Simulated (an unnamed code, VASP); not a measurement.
## Two plane-wave programs on Mg

```
Mg
1.0
     5.46491    0.00000    0.00000
    -2.73246    4.73275    0.00000
     0.00000    0.00000    5.03000
Mg
4
Direct
  0.66115 0.00000 0.00000
  0.33885 0.33885 0.00000
  0.00000 0.66115 0.00000
  0.00000 0.00000 0.50000
```

Alike in both runs: task single point; functional PBE; k mesh 6 × 6 × 4; occupations gaussian, width 0.1 eV; no spin polarisation.

```csv
,VASP,unnamed code
version,VASP 6.6.1,unnamed code
potentials or method,"VASP PAW PBE potentials, release 64 (Mg), cutoff 520 eV","scalar-relativistic, plane waves, PAW"
valence electrons in the cell,8,40
```

|  | VASP | unnamed code | unnamed code less VASP |
| --- | --- | --- | --- |
| gap on the k mesh at the Fermi level (eV) | none | none | - |
| pressure (GPa) | -1.2 | -1.1 | +0.06 |
| traceless stress, the component that is largest in VASP (GPa) | -0.24 | -0.26 | -0.020 |
| rms of the force components (eV/Å) | 0.037 | 0.039 | +0.0012 |

Atom by atom the forces differ by 0.001 eV/Å (rms over components). A gap of «none» marks a metal or a gap that the smearing closes. VASP's potentials hold 8 valence electrons a cell and the unnamed code's 40, so a difference there can come from the potentials and not from the codes.

Cost of the runs:

|  | VASP | unnamed code |
| --- | --- | --- |
| wall time | not given | 1.6 s |
| run on | 1 core | 2 threads |
| processor | Intel Xeon 6975P-C | Intel Xeon Platinum 8488C (Sapphire Rapids) |
| launch command | `mpirun -np 1 vasp_std > vasp.out` | `dft run input.yaml --threads 2 --pin off --max-ram 5120MiB --backend cpu --events-out ev --progress --plain --runs-dir out` |

Each run was timed once on a shared host, so it is rough. A time includes anything else that the run computed. The unnamed code was a development build.
